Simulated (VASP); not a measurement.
InAs, 2 atoms in the cell. Symmetry: F-43m, No. 216, cubic system. The conventional cell has a = 6.128 Å, b = 6.128 Å, c = 6.128 Å, α = 90.00°, β = 90.00°, γ = 90.00°. Within 3.5 Å of In (site symmetry -43m) lie 4 As at 2.65 Å. Within 3.5 Å of As (site symmetry -43m) lie 4 In at 2.65 Å. 

- Program: VASP 6.6.1
- Task: electric field gradients
- Functional: r2SCAN
- Potentials or basis: VASP PAW PBE potentials, release 64 (In_d, As)
- Cutoff: 440 eV
- k mesh: 10 × 10 × 10
- Occupations: fermi-dirac, width 0.08 eV
- Spin: no spin polarisation
- Dipole correction: no
- Further INCAR settings: ALGO = Normal; EDIFF = 1e-08; NBANDS = 16

Potentials or basis: VASP PAW PBE potentials, release 64 (In_d, As).

The run is started by

```sh
$ cat potpaw_PBE.64/In_d/POTCAR potpaw_PBE.64/As/POTCAR > POTCAR
$ cp INCAR.step1 INCAR
$ mpirun -np 1 vasp_std > vasp.out
$ cp INCAR.step2 INCAR
$ mpirun -np 1 vasp_std > vasp.out
```

Hardware: 1 thread of Intel(R) Xeon(R) Platinum 8488C (Sapphire Rapids), on a shared host.

Task: Estimate the wall time of this run.

Result: Wall time 2.3 min on 1 thread of Intel(R) Xeon(R) Platinum 8488C (Sapphire Rapids) (shared host), peak memory 0.19 GiB. Counts: k points 47.
